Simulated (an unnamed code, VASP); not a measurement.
# One calculation of Ga, two programs

Contents of INCAR:

```
SYSTEM = Ga
PREC = Accurate
ENCUT = 520
EDIFF = 1E-6
ISMEAR = 0
SIGMA = 0.15
LREAL = .False.
LASPH = .True.
NELM = 60
ALGO = Fast
ISIF = 2
LWAVE = .False.
LCHARG = .False.
GGA = PS
NBANDS = 34
```

KPOINTS

```
regular mesh
0
Gamma
  10 10 10
  0 0 0
```

Contents of POSCAR:

```
Ga
1.0
    2.2350478178     -3.7986615528      0.0000000000
    2.2350478178      3.7986615528      0.0000000000
    0.0000000000      0.0000000000      4.0407985081
Ga
4
Direct
    0.1559156097      0.8440843903      0.0832479706
    0.6559156097      0.3440843903      0.4167520294
    0.8440843903      0.1559156097      0.9167520294
    0.3440843903      0.6559156097      0.5832479706
```

Input for the unnamed code:

```yaml
crystal:
  lattice:
    - [2.2350478178, -3.7986615528, 0.0]
    - [2.2350478178, 3.7986615528, 0.0]
    - [0.0, 0.0, 4.0407985081]
  atoms:
    - { symbol: Ga, position: [0.1559156097, 0.8440843903, 0.0832479706] }
    - { symbol: Ga, position: [0.6559156097, 0.3440843903, 0.4167520294] }
    - { symbol: Ga, position: [0.8440843903, 0.1559156097, 0.9167520294] }
    - { symbol: Ga, position: [0.3440843903, 0.6559156097, 0.5832479706] }
basis:
  ecutwfc: 420
kpoints:
  mp_grid: { grid: [10, 10, 10] }
hamiltonian:
  xc: pbesol
scf:
  occupations: { method: gaussian, width: 0.15 }
output:
  forces: true
  stress: true
  eigenvalues: true
```

Change from the starting cell: engineering shear strain xz +0.0000, normal strain along z -0.1000.

Alike in both runs: task single point; functional PBEsol; k mesh 10 × 10 × 10; occupations gaussian, width 0.15 eV; no spin polarisation.

|  | VASP | unnamed code |
| --- | --- | --- |
| version | VASP 6.6.1 | unnamed code |
| potentials or method | VASP PAW PBE potentials, release 64 (Ga_d) | scalar-relativistic, plane waves, PAW |
| plane-wave cutoff (eV) | 520 | 420 |
| valence electrons in the cell | 52 | 52 |

```tsv
	VASP	unnamed code	unnamed code less VASP
gap on the k mesh at the Fermi level (eV)	none	none	-
pressure (GPa)	9.3	9.2	-0.07
traceless stress, the component that is largest in VASP (GPa)	6.91	6.90	-0.011
rms of the force components (eV/Å)	0.356	0.352	-0.0045
```

VASP's potentials were made for PBE, not for PBEsol. Atom by atom the forces differ by 0.004 eV/Å (rms over components). A gap of «none» marks a metal or a gap that the smearing closes. The functional is the same, so the differences come from potentials, cutoffs and numerics.

Cost of the runs:

- unnamed code: 20 s of wall time on 4 threads of an Intel Xeon at 2.5 GHz (Skylake/Cascade Lake), started by `dft run input.yaml --threads 4 --pin off --max-ram 8192MiB --backend cpu --events-out ev --progress --plain --runs-dir out`.

Each run was timed once on a host shared with other jobs, which can slow it. A time includes anything else that the run computed. The unnamed code was a development build.
